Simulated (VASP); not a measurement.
Here is a VASP 6.6.1 calculation.

File INCAR:

```
ALGO = Fast
EDIFF = 1E-6
ENCUT = 520
ISIF = 2
ISMEAR = 0
LASPH = True
LCHARG = False
LREAL = False
LWAVE = False
NBANDS = 13
NELM = 100
PREC = Accurate
SIGMA = 0.15
```

Contents of KPOINTS:

```
k-points
0
Gamma
  22 22 22
```

The input POSCAR:

```
W
1.0
    0.0000000000      1.9732946315      2.0774845881
    1.9732946315      0.0000000000      2.0774845881
    1.9732946315      1.9732946315      0.0000000000
W
1
Direct
    0.0000000000      0.0000000000      0.0000000000
```

Potentials or basis: VASP PAW LDA potentials, release 64 (W_sv).

Run with:

```bash
$ cat potpaw_LDA.64/W_sv/POTCAR > POTCAR
$ mpirun -np 1 vasp_std > vasp.out
```

**Question.** What does it give for the band gap on the k mesh?

**Answer.** Zero (bands 7 and 8 overlap by 4.06 eV).

**Question.** Estimate the pressure.

**Answer.** -7.7 GPa.

Stress tensor (GPa, compression positive):
```
-11.29   0.00   0.00
  0.00 -11.29   0.00
  0.00   0.00  -0.42
```

Caveat: the stress differs along the axes, from -11 to -0 GPa; spin-orbit coupling is left out, which moves the levels of the heavy elements.

The LDA single point behind this took 83 s on one MPI rank of Intel Xeon Platinum 8488C (Sapphire Rapids). The host was shared with other jobs.
